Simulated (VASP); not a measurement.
# Zr (Pm-3m) in VASP: single point with LDA

Aim: the single point of Zr with LDA.

Everything below comes from runs of VASP 6.6.1. Logs are shortened: lines on timing, memory, paths and dates and some standing lists are left out, and cuts for length are marked.

### 1 The cell of the first run

It takes space group Pm-3m (No. 221, cubic). Conventional cell: a = 4.191 Å, b = 4.191 Å, c = 4.191 Å, α = 90.00°, β = 90.00°, γ = 90.00°. Within 5.5 Å of Zr (site symmetry m-3m) lie 6 Zr at 4.19 Å.

This isn't the form of Zr at room conditions, which is hcp.

### 2 Single point, LDA

Input file INCAR:

```
SYSTEM = Zr
PREC = Accurate ; ENCUT = 500
EDIFF = 1E-6 ; ISMEAR = -1
SIGMA = 0.05 ; LREAL = .FALSE.
LASPH = .TRUE. ; NELM = 120
ALGO = Normal ; ISIF = 2
LWAVE = .FALSE. ; LCHARG = .TRUE.
GGA = CA ; LELF = .TRUE.
LVHAR = .TRUE. ; NBANDS = 12
GGA_COMPAT = .FALSE.
```

Input file KPOINTS:

```
Automatic mesh
0
G
  4 4 4
  0 0 0
```

Input file POSCAR:

```
Zr
1.0
    4.1913400000      0.0000000000      0.0000000000
    0.0000000000      4.1913400000      0.0000000000
    0.0000000000      0.0000000000      4.1913400000
Zr
1
Direct
    0.5000000000      0.5000000000      0.5000000000
```

Potentials or basis: VASP PAW LDA potentials, release 64 (Zr_sv).

Launch:

```sh
> cat potpaw_LDA.64/Zr_sv/POTCAR > POTCAR
> mpirun -np 1 vasp_std > vasp.out
```

OUTCAR:

```text
SYSTEM = Zr
   PREC = Accurate
   ENCUT = 500
   EDIFF = 1E-6
   ISMEAR = -1
   LREAL = .FALSE.
   LASPH = .TRUE.
   NELM = 120
   ISIF = 2
   GGA = CA

 ion  position               nearest neighbor table
   1  0.500  0.500  0.500-

  LATTYP: Found a simple cubic cell.
 ALAT       =     4.1913400000

  Lattice vectors:

 A1 = (   4.1913400000,   0.0000000000,   0.0000000000)
 A2 = (   0.0000000000,   4.1913400000,   0.0000000000)
 A3 = (   0.0000000000,   0.0000000000,   4.1913400000)

Analysis of symmetry for initial positions (statically):
=====================================================================
 Subroutine PRICEL returns:
 Original cell was already a primitive cell.

 Routine SETGRP: Setting up the symmetry group for a
 simple cubic supercell.

 Subroutine GETGRP returns: Found 48 space group operations
 (whereof 48 operations were pure point group operations)
 out of a pool of 48 trial point group operations.

The static configuration has the point symmetry O_h .

Analysis of symmetry for dynamics (positions and initial velocities):
=====================================================================
 Subroutine PRICEL returns:
 Original cell was already a primitive cell.

 Routine SETGRP: Setting up the symmetry group for a
 simple cubic supercell.

 Subroutine GETGRP returns: Found 48 space group operations
 (whereof 48 operations were pure point group operations)
 out of a pool of 48 trial point group operations.

The dynamic configuration has the point symmetry O_h .

 Subroutine INISYM returns: Found 48 space group operations
 (whereof 48 operations are pure point group operations),
 and found     1 'primitive' translations

----------------------------------------------------------------------------------------

                                     Primitive cell

  volume of cell :      73.6307

  direct lattice vectors                    reciprocal lattice vectors
     4.191340000  0.000000000  0.000000000     0.238587182  0.000000000  0.000000000
     0.000000000  4.191340000  0.000000000     0.000000000  0.238587182  0.000000000
     0.000000000  0.000000000  4.191340000     0.000000000  0.000000000  0.238587182

  length of vectors
     4.191340000  4.191340000  4.191340000     0.238587182  0.238587182  0.238587182

  position of ions in fractional coordinates (direct lattice)
     0.500000000  0.500000000  0.500000000

  ion indices of the primitive-cell ions
   primitive index   ion index
                 1           1

----------------------------------------------------------------------------------------

 KPOINTS: Automatic mesh

Automatic generation of k-mesh.
 Grid dimensions read from file:
 generate k-points for:    4    4    4

 Generating k-lattice:

  Cartesian coordinates                     Fractional coordinates (reciprocal lattice)
     0.059646796  0.000000000  0.000000000     0.250000000  0.000000000  0.000000000
     0.000000000  0.059646796  0.000000000     0.000000000  0.250000000  0.000000000
     0.000000000  0.000000000  0.059646796     0.000000000  0.000000000  0.250000000

  Length of vectors
     0.059646796  0.059646796  0.059646796

  Shift w.r.t. Gamma in fractional coordinates (k-lattice)
     0.000000000  0.000000000  0.000000000

 Subroutine IBZKPT returns following result:
 ===========================================

 Found     10 irreducible k-points:

 Following reciprocal coordinates:
            Coordinates               Weight
  0.000000  0.000000  0.000000      1.000000
  0.250000  0.000000  0.000000      6.000000
  0.500000  0.000000  0.000000      3.000000
  0.250000  0.250000  0.000000     12.000000
  0.500000  0.250000  0.000000     12.000000
  0.500000  0.500000  0.000000      3.000000
  0.250000  0.250000  0.250000      8.000000
  0.500000  0.250000  0.250000     12.000000
  0.500000  0.500000  0.250000      6.000000
  0.500000  0.500000  0.500000      1.000000
   k-points           NKPTS =     10   k-points in BZ     NKDIM =     10   number of bands    NBANDS=     12
   number of dos      NEDOS =    301   number of ions     NIONS =      1
   total plane-waves  NPLWV =  32768
   dimension x,y,z NGX =    32 NGY =   32 NGZ =   32
   dimension x,y,z NGXF=    64 NGYF=   64 NGZF=   64
   ions per type =               1
   NGX,Y,Z   is equivalent  to a cutoff of  12.69, 12.69, 12.69 a.u.
   NGXF,Y,Z  is equivalent  to a cutoff of  25.39, 25.39, 25.39 a.u.
 SYSTEM =  Zr
   PREC   = accura    normal or accurate (medium, high low for compatibility)
   ISTART =      0    job   : 0-new  1-cont  2-samecut
   ICHARG =      2    charge: 1-file 2-atom 10-const
   ISPIN  =      1    spin polarized calculation?
   LNONCOLLINEAR =      F non collinear calculations
   LSORBIT =      F    spin-orbit coupling
   LASPH  =      T    aspherical Exc in radial PAW
   ENCUT  =  500.0 eV  36.75 Ry    6.06 a.u.   7.64  7.64  7.64*2*pi/ulx,y,z
   NELM   =    120;   NELMIN=  2; NELMDL= -5     # of ELM steps
   EDIFF  = 0.1E-05   stopping-criterion for ELM
   LREAL  =      F    real-space projection
   EDIFFG = 0.1E-04   stopping-criterion for IOM
   NSW    =      0    number of steps for IOM
   IBRION =     -1    ionic relax: 0-MD 1-quasi-New 2-CG
   NFREE  =      0    steps in history (QN), initial steepest desc. (CG)
   ISIF   =      2    stress and relaxation
   ISYM   =      2    0-nonsym 1-usesym 2-fastsym
   POTIM  = 0.5000    time-step for ionic-motion
   TEBEG  =    0.0;   TEEND  =   0.0 temperature during run
   PSTRESS=    0.0 pullay stress
   NELECT =      12.0000    total number of electrons
   NUPDOWN=      -1.0000    fix difference up-down
   EMIN   =  10.00;   EMAX   =-10.00  energy-range for DOS
   EFERMI =   0.00;   METHOD = LEGACY
   ISMEAR =    -1;   SIGMA  =   0.05  broadening in eV -4-tet -1-fermi 0-gaus
   EFERMI_NEDOS =   21; number of points for ismear=-14 and -15
   IALGO  =     38    algorithm
   IMIX   =      4    mixing-type and parameters
     AMIX     =   0.40;   BMIX     =  1.00
     AMIX_MAG =   1.60;   BMIX_MAG =  1.00
  volume/ion in A,a.u.               =      73.63       496.88
  Fermi-wavevector in a.u.,A,eV,Ry     =   0.894230  1.689849 10.879851  0.799647
  Thomas-Fermi vector in A             =   2.016408
   LORBIT       =      0    0 simple, 1 ext, 2 COOP (PROOUT), +10 PAW based schemes
   GGA     = CA    functional components
   LHFCALC =     F    Hartree Fock is set to
   AEXX    =    0.0000 exact exchange contribution
   IVDW    =     0    specifies the selected vdW correction
   LEPSILON=     F    determine dielectric tensor
   LRPA    =     F    only Hartree local field effects (RPA)
 non-spin polarized calculation
  energy-cutoff  :      500.00
  volume of cell :       73.63
 maximum number of plane-waves:      1888
 NGX is ok and might be reduce to    32

 number of electron      12.0000001 magnetization

 Free energy of the ion-electron system (eV)
  ---------------------------------------------------
  ext. energy  EPLUGINS =         0.00000000
  ---------------------------------------------------
  free energy    TOTEN  =        -4.40113289 eV

  energy without entropy =       -4.36361961  energy(sigma->0) =       -4.38237625

 E-fermi :   0.4637     XC(G=0):  -6.8452

 val. band max:        0.2896982826   @ k =   0.2500   0.0000   0.0000
 cond. band min:       0.5335806921   @ k =   0.2500   0.2500   0.0000
 fundamental gap:      0.2438824095
 Fermi energy:         0.4636613734

 k-point     1 :       0.0000    0.0000    0.0000
  band No.  band energies     occupation
      1     -49.8155      2.00000
      2     -27.8555      2.00000
      3     -27.8555      2.00000
      4     -27.8555      2.00000
      5      -2.3644      2.00000
      6       0.0055      1.99979
      7       0.0055      1.99979
      8       1.5990      0.00000
      9       1.5990      0.00000
     10       1.5990      0.00000
     11       6.6146      0.00000
     12       6.6146      0.00000

 k-point     2 :       0.2500    0.0000    0.0000
  band No.  band energies     occupation
      1     -49.8150      2.00000
      2     -27.8683      2.00000
      3     -27.8546      2.00000
      4     -27.8546      2.00000
      5      -1.8235      2.00000
      6       0.0879      1.99891
      7       0.2897      1.94018
      8       1.3150      0.00000
      9       1.3150      0.00000
     10       1.6228      0.00000
     11       4.1306      0.00000
     12       7.4083      0.00000

 k-point     3 :       0.5000    0.0000    0.0000
  band No.  band energies     occupation
      1     -49.8145      2.00000
      2     -27.8810      2.00000
      3     -27.8537      2.00000
      4     -27.8537      2.00000
      5      -1.0605      2.00000
      6       0.1746      1.99385
      7       0.7472      0.00687
      8       1.0732      0.00001
      9       1.0732      0.00001
     10       1.6469      0.00000
     11       2.2914      0.00000
     12       8.4347      0.00000
[... 76 lines left out ...]
 k-point     9 :       0.5000    0.5000    0.2500
  band No.  band energies     occupation
      1     -49.8130      2.00000
      2     -27.8777      2.00000
      3     -27.8777      2.00000
      4     -27.8643      2.00000
      5       0.1044      1.99849
      6       0.5975      0.12879
      7       0.5975      0.12879
      8       0.7188      0.01209
      9       2.0180      0.00000
     10       3.1317      0.00000
     11       3.1317      0.00000
     12       3.1744      0.00000

 k-point    10 :       0.5000    0.5000    0.5000
  band No.  band energies     occupation
      1     -49.8125      2.00000
      2     -27.8767      2.00000
      3     -27.8767      2.00000
      4     -27.8767      2.00000
      5       0.2597      1.96670
      6       0.2597      1.96670
      7       0.2597      1.96670
      8       2.0338      0.00000
      9       2.0338      0.00000
     10       3.8431      0.00000
     11       3.8431      0.00000
     12       3.8431      0.00000

------------------------ aborting loop because EDIFF is reached ----------------------------------------

  FORCE on cell =-STRESS in cart. coord.  units (eV):
  Direction    XX          YY          ZZ          XY          YZ          ZX
  --------------------------------------------------------------------------------------
  -------------------------------------------------------------------------------------
  Total       -4.2852891     -4.2852891     -4.2852891      0.0000000      0.0000000      0.0000000
  in kB      -93.2463908    -93.2463908    -93.2463908      0.0000000      0.0000000      0.0000000
  external PRESSURE =     -93.2463908 kB  Pullay stress =       0.0000000 kB

 VOLUME and BASIS-vectors are now :
 -----------------------------------------------------------------------------
  energy-cutoff  :      500.00
  volume of cell :       73.63
      direct lattice vectors                 reciprocal lattice vectors
     4.191340000  0.000000000  0.000000000     0.238587182  0.000000000  0.000000000
     0.000000000  4.191340000  0.000000000     0.000000000  0.238587182  0.000000000
     0.000000000  0.000000000  4.191340000     0.000000000  0.000000000  0.238587182

 POSITION                                       TOTAL-FORCE (eV/Angst)
 -----------------------------------------------------------------------------------
      2.09567      2.09567      2.09567         0.000000      0.000000      0.000000
 -----------------------------------------------------------------------------------
    total drift:                                0.000000     -0.000000     -0.000000

  FREE ENERGIE OF THE ION-ELECTRON SYSTEM (eV)
  ---------------------------------------------------
  free  energy   TOTEN  =        -4.4011328939 eV

  energy  without entropy=       -4.3636196070  energy(sigma->0) =       -4.38237625
```

Wall time 5.4 s (1 thread of Intel Xeon Platinum 8259CL at 2.50GHz (Skylake/Cascade Lake), shared host); peak memory 0.14 GiB.

Results:

```yaml
Free_energy: -4.4011 eV
Pressure: -9.3 GPa
Band_gap_on_the_k_mesh: zero (bands 6 and 7 overlap by 0.59 eV)
```

Caveat: the k points lie up to 0.37 Å⁻¹ apart, too coarse for converged energies and pressures of a metal.

The gap in the log of VASP goes by the Fermi energy; the results here count the filled bands.